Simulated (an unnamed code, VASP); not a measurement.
## One calculation of SiF, two programs

```
Si F
1.0
     3.02860    0.00000    0.00000
     0.00000    3.02860    0.00000
     0.00000    0.00000    3.02860
Si F
1 1
Direct
  0.50000 0.50000 0.50000
  0.00000 0.00000 0.00000
```

Alike in both runs: task relaxation of cell and atoms; functional HF; k mesh 5 × 5 × 5; occupations fermi-dirac, width 0.05 eV; no spin polarisation.

|  | VASP | unnamed code |
| --- | --- | --- |
| version | VASP 6.6.1 | unnamed code |
| potentials or method | VASP PAW PBE potentials, release 64 (Si, F) | unnamed-code PAW |
| plane-wave cutoff (eV) | 600 | 420 |
| valence electrons in the cell | 11 | 11 |

The unnamed code gave:

```
gap on the k mesh at the Fermi level, each at its own relaxed structure (eV)  : none
relaxed volume (Å³/atom)                                                      : 15.49
relaxed length of the cell vector where the two differ most in proportion (Å) : 3.141
```

Q: Estimate VASP's values.

A: gap on the k mesh at the Fermi level, each at its own relaxed structure (eV): none; relaxed volume (Å³/atom): 15.19; relaxed length of the cell vector where the two differ most in proportion (Å): 3.120.

VASP's potentials were made for PBE, not for HF. A gap of «none» marks a metal or a gap that the smearing closes.

The k mesh is coarse, so the values compare programs but aren't converged. Noted on the unnamed code's run: the plane-wave basis is chosen anew once the cell has moved, so the energies of steps on either side of that aren't comparable.

Cost of the runs:

|  | VASP | unnamed code |
| --- | --- | --- |
| wall time | not given | 26 s |
| run on | 1 core | 2 threads |
| processor | Intel Xeon Platinum 8375C (Ice Lake) | AMD EPYC 7R13 (Zen 3) |
| GPUs | none | 1 NVIDIA H100 GPU |
| launch command | `mpirun -np 1 vasp_std > vasp.out` | not recorded |

Each run was timed once on a host shared with other jobs, which can slow it. The unnamed code's time covers its whole relaxation, of 6 steps. The unnamed code was a development build. These times show the scale of the cost.
